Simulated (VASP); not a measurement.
Wanted: the native input for a VASP 6.6.1 run.

```yaml
Task: single point
Functional: PBE
Potentials_or_basis: VASP PAW PBE potentials, release 64 (Ga_d, N)
Cutoff: 520 eV
k_mesh: 10 × 10 × 4
Occupations: gaussian, width 0.05 eV
Spin: no spin polarisation
Dipole_correction: no
Further_INCAR_settings: ALGO = Normal; EDIFF = 1e-06; NBANDS = 36
```

The structure of GaN lies in POSCAR:

```
GaN
1.0
    2.2742384928     -2.2742384928      0.0000000000
    2.2742384928      0.0000000000     -2.2742384928
    7.5809465918      3.0322421824      3.0322421824
Ga N
3 3
Direct
    0.4721736100     -0.5278263900      0.7917000000
    0.0277402767      0.0277402767      0.4583666667
    0.5833069433      0.5833069433      0.1250333333
    0.0832819433      0.0832819433      0.8750333333
    0.6388486100     -0.3611513900      0.5417000000
    0.1944152767      0.1944152767      0.2083666667
```

One way to write it, as run:

INCAR

```
PREC     = Accurate       # precision mode
ENCUT    = 520            # plane-wave cutoff, eV
EDIFF    = 1E-6           # SCF threshold, eV
ISMEAR   = 0              # smearing method
SIGMA    = 0.05           # smearing width, eV
LREAL    = False          # projectors in reciprocal space
LASPH    = True           # aspherical terms in the spheres
NELM     = 80             # most SCF steps
ALGO     = Normal         # electronic algorithm
ISIF     = 2              # what is computed and relaxed
LWAVE    = False          # write WAVECAR
LCHARG   = False          # write CHGCAR
GGA      = PE             # functional
NBANDS   = 36             # bands
```

KPOINTS

```
regular mesh
0
Gamma
  10 10 4
```

Potentials or basis: VASP PAW PBE potentials, release 64 (Ga_d, N).

Command:

```console
$ cat potpaw_PBE.64/Ga_d/POTCAR potpaw_PBE.64/N/POTCAR > POTCAR
$ mpirun -np 1 vasp_std > vasp.out
```

Results of the run:

* Pressure: -2.6 GPa
* Largest force: 0.500 eV/Å
* Band gap on the k mesh: 0.93 eV

It took 6.9 min on 1 thread of Intel Xeon 8259CL (shared host), peak memory 0.35 GiB.
